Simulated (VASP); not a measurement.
# NbAl2N3 (Imm2) in VASP: single point with PBE

Aim: the single point of NbAl2N3 with PBE.

All numbers are computed with VASP 6.6.1; they aren't measurements. Logs are shortened: lines on timing, memory, paths and dates and some standing lists are left out, and cuts for length are marked.

## 1. The cell of the first run

The structure is orthorhombic, space group Imm2 (No. 44). Conventional cell: a = 4.724 Å, b = 5.837 Å, c = 5.178 Å, α = 90.00°, β = 90.00°, γ = 90.00°. Al (site symmetry m) has 5 N at 1.88 to 2.51 Å and 2 Al at 2.31 to 2.41 Å within 2.6 Å. Within 2.5 Å of Nb (site symmetry mm2) lie 2 N at 1.90 Å. N (site symmetry m) has 1 Nb at 1.90 Å and 4 Al at 2.06 to 2.51 Å and 1 N at 2.69 Å within 2.7 Å. N (site symmetry mm2) has 2 Al at 1.88 Å within 2.5 Å.

The cell was generated, and may not be a known phase.

## 2. Single point, PBE

Contents of INCAR:

```
ALGO = Normal
EDIFF = 1E-6
ENCUT = 600
GGA = PE
GGA_COMPAT = False
ISIF = 2
ISMEAR = 0
LASPH = True
LCHARG = False
LREAL = False
LWAVE = False
NBANDS = 26
NELM = 120
PREC = Accurate
SIGMA = 0.15
```

Contents of KPOINTS:

```
k-points
0
Gamma
  4 4 4
```

Contents of POSCAR:

```
NbAl2N3
1.0
   -2.9185513305      2.3618920841      2.5891718915
    2.9185513305     -2.3618920841      2.5891718915
    2.9185513305      2.3618920841     -2.5891718915
Al Nb N
2 1 3
Direct
    0.3507340135      0.6059184209      0.7448155926
    0.8611028283      0.6059184209      0.2551844074
    1.1022038260      1.1022038260      0.0000000000
    0.3087670411      0.0388641661      0.7300971250
    0.3087670411      0.5786699161      0.2699028750
    0.8184861199      0.3184861199      0.5000000000
```

Potentials or basis: VASP PAW PBE potentials, release 64 (Al, Nb_sv, N).

Started as:

```console
$ cat potpaw_PBE.64/Al/POTCAR potpaw_PBE.64/Nb_sv/POTCAR potpaw_PBE.64/N/POTCAR > POTCAR
$ mpirun -np 1 vasp_std > vasp.out
```

OUTCAR:

```text
EDIFF = 1E-6
   ENCUT = 600
   GGA = PE
   ISIF = 2
   ISMEAR = 0
   LASPH = True
   LREAL = False
   NELM = 120
   PREC = Accurate

 ion  position               nearest neighbor table
   1  0.351  0.606  0.745-   6 1.88   5 2.06   4 2.06   2 2.31   2 2.41   4 2.51   5 2.51   3 2.84
                             3 2.87   3 3.14   3 3.14
   2  0.861  0.606  0.255-   6 1.88   5 2.06   4 2.06   1 2.31   1 2.41   5 2.51   4 2.51   3 2.84
                             3 2.87   3 3.14   3 3.14
   3  0.102  0.102  0.000-   4 1.90   5 1.90   1 2.84   2 2.84   2 2.87   1 2.87   1 3.14   2 3.14
                             2 3.14   1 3.14
   4  0.309  0.039  0.730-   3 1.90   2 2.06   1 2.06   1 2.51   2 2.51
   5  0.309  0.579  0.270-   3 1.90   1 2.06   2 2.06   2 2.51   1 2.51
   6  0.818  0.318  0.500-   2 1.88   1 1.88

  LATTYP: Found a body centered orthorhombic cell.
 ALAT       =     4.7237841682
 B/A-ratio  =     1.0962278543
 C/A-ratio  =     1.2356836073

  Lattice vectors:

 A1 = (  -2.9185513305,  -2.3618920841,  -2.5891718915)
 A2 = (  -2.9185513305,   2.3618920841,   2.5891718915)
 A3 = (   2.9185513305,   2.3618920841,  -2.5891718915)

Analysis of symmetry for initial positions (statically):
=====================================================================
 Subroutine PRICEL returns:
 Original cell was already a primitive cell.

 Routine SETGRP: Setting up the symmetry group for a
 body centered orthorhombic supercell.

 Subroutine GETGRP returns: Found  4 space group operations
 (whereof  4 operations were pure point group operations)
 out of a pool of  8 trial point group operations.

The static configuration has the point symmetry C_2v.

Analysis of symmetry for dynamics (positions and initial velocities):
=====================================================================
 Subroutine PRICEL returns:
 Original cell was already a primitive cell.

 Routine SETGRP: Setting up the symmetry group for a
 body centered orthorhombic supercell.

 Subroutine GETGRP returns: Found  4 space group operations
 (whereof  4 operations were pure point group operations)
 out of a pool of  8 trial point group operations.

The dynamic configuration has the point symmetry C_2v.

 Subroutine INISYM returns: Found  4 space group operations
 (whereof  4 operations are pure point group operations),
 and found     1 'primitive' translations

----------------------------------------------------------------------------------------

                                     Primitive cell

  volume of cell :      71.3918

  direct lattice vectors                    reciprocal lattice vectors
    -2.918551331  2.361892084  2.589171891     0.000000000  0.211694685  0.193111937
     2.918551331 -2.361892084  2.589171891     0.171317871  0.000000000  0.193111937
     2.918551331  2.361892084 -2.589171891     0.171317871  0.211694685  0.000000000

  length of vectors
     4.560733183  4.560733183  4.560733183     0.286542946  0.258151183  0.272331512

  position of ions in fractional coordinates (direct lattice)
     0.350734014  0.605918421  0.744815593
     0.861102828  0.605918421  0.255184407
     0.102203826  0.102203826  0.000000000
     0.308767041  0.038864166  0.730097125
     0.308767041  0.578669916  0.269902875
     0.818486120  0.318486120  0.500000000

  ion indices of the primitive-cell ions
   primitive index   ion index
                 1           1
                 2           2
                 3           3
                 4           4
                 5           5
                 6           6

----------------------------------------------------------------------------------------

 KPOINTS: k-points

Automatic generation of k-mesh.
 Grid dimensions read from file:
 generate k-points for:    4    4    4

 Generating k-lattice:

  Cartesian coordinates                     Fractional coordinates (reciprocal lattice)
     0.000000000  0.052923671  0.048277984     0.250000000  0.000000000  0.000000000
     0.042829468  0.000000000  0.048277984     0.000000000  0.250000000 -0.000000000
     0.042829468  0.052923671  0.000000000     0.000000000 -0.000000000  0.250000000

  Length of vectors
     0.071635736  0.064537796  0.068082878

  Shift w.r.t. Gamma in fractional coordinates (k-lattice)
     0.000000000  0.000000000  0.000000000

 Subroutine IBZKPT returns following result:
 ===========================================

 Found     18 irreducible k-points:

 Following reciprocal coordinates:
            Coordinates               Weight
  0.000000  0.000000  0.000000      1.000000
  0.250000 -0.000000  0.000000      4.000000
  0.500000 -0.000000  0.000000      2.000000
  0.000000  0.250000  0.000000      4.000000
  0.250000  0.250000  0.000000      8.000000
  0.500000  0.250000  0.000000      8.000000
[... 10 lines left out ...]
 -0.250000 -0.250000  0.250000      2.000000
  0.500000  0.500000  0.500000      1.000000
   k-points           NKPTS =     18   k-points in BZ     NKDIM =     18   number of bands    NBANDS=     26
   number of dos      NEDOS =    301   number of ions     NIONS =      6
   total plane-waves  NPLWV =  46656
   dimension x,y,z NGX =    36 NGY =   36 NGZ =   36
   dimension x,y,z NGXF=    72 NGYF=   72 NGZF=   72
   ions per type =               2   1   3
   NGX,Y,Z   is equivalent  to a cutoff of  13.12, 13.12, 13.12 a.u.
   NGXF,Y,Z  is equivalent  to a cutoff of  26.25, 26.25, 26.25 a.u.
 SYSTEM =  unknown system
   PREC   = accura    normal or accurate (medium, high low for compatibility)
   ISTART =      0    job   : 0-new  1-cont  2-samecut
   ICHARG =      2    charge: 1-file 2-atom 10-const
   ISPIN  =      1    spin polarized calculation?
   LNONCOLLINEAR =      F non collinear calculations
   LSORBIT =      F    spin-orbit coupling
   LASPH  =      T    aspherical Exc in radial PAW
   ENCUT  =  600.0 eV  44.10 Ry    6.64 a.u.   9.11  9.11  9.11*2*pi/ulx,y,z
   NELM   =    120;   NELMIN=  2; NELMDL= -5     # of ELM steps
   EDIFF  = 0.1E-05   stopping-criterion for ELM
   LREAL  =      F    real-space projection
   EDIFFG = 0.1E-04   stopping-criterion for IOM
   NSW    =      0    number of steps for IOM
   IBRION =     -1    ionic relax: 0-MD 1-quasi-New 2-CG
   NFREE  =      0    steps in history (QN), initial steepest desc. (CG)
   ISIF   =      2    stress and relaxation
   ISYM   =      2    0-nonsym 1-usesym 2-fastsym
   POTIM  = 0.5000    time-step for ionic-motion
   TEBEG  =    0.0;   TEEND  =   0.0 temperature during run
   PSTRESS=    0.0 pullay stress
   NELECT =      34.0000    total number of electrons
   NUPDOWN=      -1.0000    fix difference up-down
   EMIN   =  10.00;   EMAX   =-10.00  energy-range for DOS
   EFERMI =   0.00;   METHOD = LEGACY
   ISMEAR =     0;   SIGMA  =   0.15  broadening in eV -4-tet -1-fermi 0-gaus
   EFERMI_NEDOS =   21; number of points for ismear=-14 and -15
   IALGO  =     38    algorithm
   IMIX   =      4    mixing-type and parameters
     AMIX     =   0.40;   BMIX     =  1.00
     AMIX_MAG =   1.60;   BMIX_MAG =  1.00
  volume/ion in A,a.u.               =      11.90        80.30
  Fermi-wavevector in a.u.,A,eV,Ry     =   1.278454  2.415927 22.237963  1.634444
  Thomas-Fermi vector in A             =   2.410996
   LORBIT       =      0    0 simple, 1 ext, 2 COOP (PROOUT), +10 PAW based schemes
   GGA     = PE    functional components
   LHFCALC =     F    Hartree Fock is set to
   AEXX    =    0.0000 exact exchange contribution
   IVDW    =     0    specifies the selected vdW correction
   LEPSILON=     F    determine dielectric tensor
   LRPA    =     F    only Hartree local field effects (RPA)
 non-spin polarized calculation
 Gauss-broadening in eV      SIGMA  =   0.15
  energy-cutoff  :      600.00
  volume of cell :       71.39
 maximum number of plane-waves:      2408
   NGX = 19   NGY = 19   NGZ = 19

 number of electron      34.0000000 magnetization

 Free energy of the ion-electron system (eV)
  ---------------------------------------------------
  ext. energy  EPLUGINS =         0.00000000
  ---------------------------------------------------
  free energy    TOTEN  =       -42.03490846 eV

  energy without entropy =      -42.02247462  energy(sigma->0) =      -42.02869154

 E-fermi :   8.0409     XC(G=0): -11.2288

 val. band max:        7.8074986766   @ k =  -0.2500   0.2500  -0.0000
 cond. band min:       8.0858056715   @ k =  -0.2500   0.2500   0.2500
 fundamental gap:      0.2783069949
 Fermi energy:         8.0409208431

 k-point     1 :       0.0000    0.0000    0.0000
  band No.  band energies     occupation
      1     -48.1062      2.00000
      2     -24.3007      2.00000
      3     -24.2456      2.00000
      4     -24.1951      2.00000
      5      -8.1129      2.00000
      6      -5.7648      2.00000
[... 18 lines left out ...]
     25      14.9238      0.00000
     26      15.0578      0.00000

 k-point     2 :       0.2500   -0.0000    0.0000
  band No.  band energies     occupation
      1     -48.1060      2.00000
      2     -24.3048      2.00000
      3     -24.2501      2.00000
      4     -24.1992      2.00000
      5      -7.7585      2.00000
      6      -5.8150      2.00000
[... 18 lines left out ...]
     25      14.0242      0.00000
     26      15.8346      0.00000

 k-point     3 :       0.5000   -0.0000    0.0000
  band No.  band energies     occupation
      1     -48.1057      2.00000
      2     -24.3088      2.00000
      3     -24.2548      2.00000
      4     -24.2028      2.00000
      5      -7.3018      2.00000
      6      -5.8629      2.00000
[... 18 lines left out ...]
     25      14.8618      0.00000
     26      15.8133      0.00000

 k-point     4 :       0.0000    0.2500    0.0000
  band No.  band energies     occupation
      1     -48.1060      2.00000
      2     -24.3059      2.00000
      3     -24.2497      2.00000
      4     -24.1969      2.00000
      5      -7.7305      2.00000
      6      -5.9859      2.00000
[... 18 lines left out ...]
     25      14.1345      0.00000
     26      15.9189      0.00000

 k-point     5 :       0.2500    0.2500    0.0000
  band No.  band energies     occupation
      1     -48.1057      2.00000
      2     -24.3100      2.00000
      3     -24.2541      2.00000
      4     -24.2010      2.00000
      5      -7.2260      2.00000
      6      -6.1304      2.00000
[... 18 lines left out ...]
     25      14.6634      0.00000
     26      16.0142      0.00000

 k-point     6 :       0.5000    0.2500    0.0000
  band No.  band energies     occupation
      1     -48.1057      2.00000
      2     -24.3096      2.00000
      3     -24.2530      2.00000
      4     -24.2035      2.00000
      5      -7.2254      2.00000
      6      -6.0524      2.00000
[... 253 lines left out ...]
 k-point    15 :       0.2500   -0.2500    0.2500
  band No.  band energies     occupation
      1     -48.1057      2.00000
      2     -24.3090      2.00000
      3     -24.2516      2.00000
      4     -24.2040      2.00000
      5      -7.4467      2.00000
      6      -5.8616      2.00000
[... 18 lines left out ...]
     25      14.8453      0.00000
     26      16.3279      0.00000

 k-point    16 :       0.5000   -0.2500    0.2500
  band No.  band energies     occupation
      1     -48.1056      2.00000
      2     -24.3134      2.00000
      3     -24.2566      2.00000
      4     -24.2031      2.00000
      5      -7.0830      2.00000
      6      -5.9332      2.00000
[... 18 lines left out ...]
     25      15.2764      0.00000
     26      16.6030      0.00000

 k-point    17 :      -0.2500   -0.2500    0.2500
  band No.  band energies     occupation
      1     -48.1058      2.00000
      2     -24.3092      2.00000
      3     -24.2547      2.00000
      4     -24.1987      2.00000
      5      -7.4613      2.00000
      6      -5.8901      2.00000
[... 18 lines left out ...]
     25      13.9123      0.00000
     26      16.7085      0.00000

 k-point    18 :       0.5000    0.5000    0.5000
  band No.  band energies     occupation
      1     -48.1054      2.00000
      2     -24.3180      2.00000
      3     -24.2587      2.00000
      4     -24.2028      2.00000
      5      -6.8510      2.00000
      6      -5.9987      2.00000
[... 18 lines left out ...]
     25      15.5214      0.00000
     26      16.1388      0.00000

------------------------ aborting loop because EDIFF is reached ----------------------------------------

  FORCE on cell =-STRESS in cart. coord.  units (eV):
  Direction    XX          YY          ZZ          XY          YZ          ZX
  --------------------------------------------------------------------------------------
  -------------------------------------------------------------------------------------
  Total        0.1828484     -0.0810086      0.0837596      0.0000000      0.0000000      0.0000000
  in kB        4.1034914     -1.8179971      1.8797355      0.0000000      0.0000000      0.0000000
  external PRESSURE =       1.3884099 kB  Pullay stress =       0.0000000 kB

 VOLUME and BASIS-vectors are now :
 -----------------------------------------------------------------------------
  energy-cutoff  :      600.00
  volume of cell :       71.39
      direct lattice vectors                 reciprocal lattice vectors
    -2.918551331  2.361892084  2.589171891     0.000000000  0.211694685  0.193111937
     2.918551331 -2.361892084  2.589171891     0.171317871  0.000000000  0.193111937
     2.918551331  2.361892084 -2.589171891     0.171317871  0.211694685  0.000000000

 POSITION                                       TOTAL-FORCE (eV/Angst)
 -----------------------------------------------------------------------------------
      2.91855      1.15646      0.54848         0.000000      0.031779     -0.021738
      0.00000      1.20544      3.13765         0.000000     -0.031779     -0.021738
      0.00000      0.00000      0.52925         0.000000     -0.000000     -0.043458
      1.34310      2.36189     -0.99027        -0.042866      0.000000      0.037593
      1.57545     -0.00000      1.59890         0.042866     -0.000000      0.037593
      0.00000      2.36189      1.64923        -0.000000     -0.000000      0.011749
 -----------------------------------------------------------------------------------
    total drift:                               -0.000000     -0.000000      0.000911

  FREE ENERGIE OF THE ION-ELECTRON SYSTEM (eV)
  ---------------------------------------------------
  free  energy   TOTEN  =       -42.0349084637 eV

  energy  without entropy=      -42.0224746172  energy(sigma->0) =      -42.02869154
```

Run time: 68 s. Hardware: 1 thread of Intel Xeon (Emerald Rapids), shared host; peak memory 0.22 GiB.

What came out:

```yaml
Free_energy: -42.0349 eV
Pressure: 0.1 GPa
Largest_force: 0.057 eV/Å
Band_gap_on_the_k_mesh: 0.06 eV (least direct gap 0.38 eV)
```

Forces on the atoms (eV/Å):
```
Al   0.000  0.032 -0.022
Al   0.000 -0.032 -0.022
Nb   0.000  0.000 -0.043
N   -0.043  0.000  0.038
N    0.043  0.000  0.038
N    0.000  0.000  0.012
```

Levels at points of the mesh, in eV from the valence-band top:
```csv
k point,band 14,band 15,band 16,band 17,band 18,band 19,band 20,band 21
"(0.00, 0.00, 0.00)",-2.96,-2.70,-1.42,-1.24,1.29,2.08,2.77,3.16
"(0.50, 0.00, 0.00)",-2.44,-2.35,-1.83,-0.40,0.33,1.02,1.53,3.05
"(0.00, 0.50, 0.00)",-2.52,-2.46,-1.56,-0.68,0.06,2.02,2.27,2.50
"(0.50, 0.50, 0.00)",-3.05,-1.33,-1.04,-0.53,0.48,1.32,2.17,2.43
"(0.50, 0.50, 0.50)",-2.65,-2.41,-1.68,-1.25,0.60,0.65,1.79,2.65
```

Caveat: the k points lie up to 0.43 Å⁻¹ apart; the smearing spreads over this small gap. A k mesh can miss the band edges.

The gap in the log of VASP goes by the Fermi energy; the results here count the filled bands.